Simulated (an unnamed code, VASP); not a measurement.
Te in VASP and in the unnamed code

```xyz
2
Lattice="4.3625 0.0000 0.0000 -2.1812 3.7780 0.0000 0.0000 0.0000 4.4767" Properties=species:S:1:pos:R:3 pbc="T T T"
Te    0.0000    2.5187    1.1192
Te    2.1812    1.2593    3.3575
```

Alike in both runs: task single point; functional BLYP; k mesh 10 × 10 × 8; occupations fermi-dirac, width 0.1 eV; no spin polarisation.

|  | VASP | unnamed code |
| --- | --- | --- |
| version | VASP 6.6.1 | unnamed code |
| potentials or method | VASP PAW PBE potentials, release 64 (Te) | plane waves (420 eV) with PAW, scalar-relativistic |
| plane-wave cutoff (eV) | 500 | 420 |
| valence electrons in the cell | 12 | 32 |

The unnamed code gave:

```
pressure (GPa)                                                : -1.4
traceless stress, the component that is largest in VASP (GPa) : -0.65
```

**Question.** Which values does VASP return?

**Answer.** Pressure (GPa): -1.3; traceless stress, the component that is largest in VASP (GPa): -0.60.

VASP's potentials were made for PBE, not for BLYP. With one functional, cell and mesh, what is left measures potentials, basis and numerics. VASP's potentials hold 12 valence electrons a cell and the unnamed code's 32, so a difference there can come from the potentials and not from the codes.

Spin-orbit coupling is off throughout.

Run times:

|  | VASP | unnamed code |
| --- | --- | --- |
| wall time | not given | 2.5 s |
| run on | 1 core | 2 threads |
| processor | Intel Xeon 8259CL | Arm Neoverse V2 |
| launch command | `mpirun -np 1 vasp_std > vasp.out` | not recorded |

Each run was timed once on a shared host, so it is rough. A time includes anything else that the run computed. The unnamed code was a development build. These times show the scale of the cost.
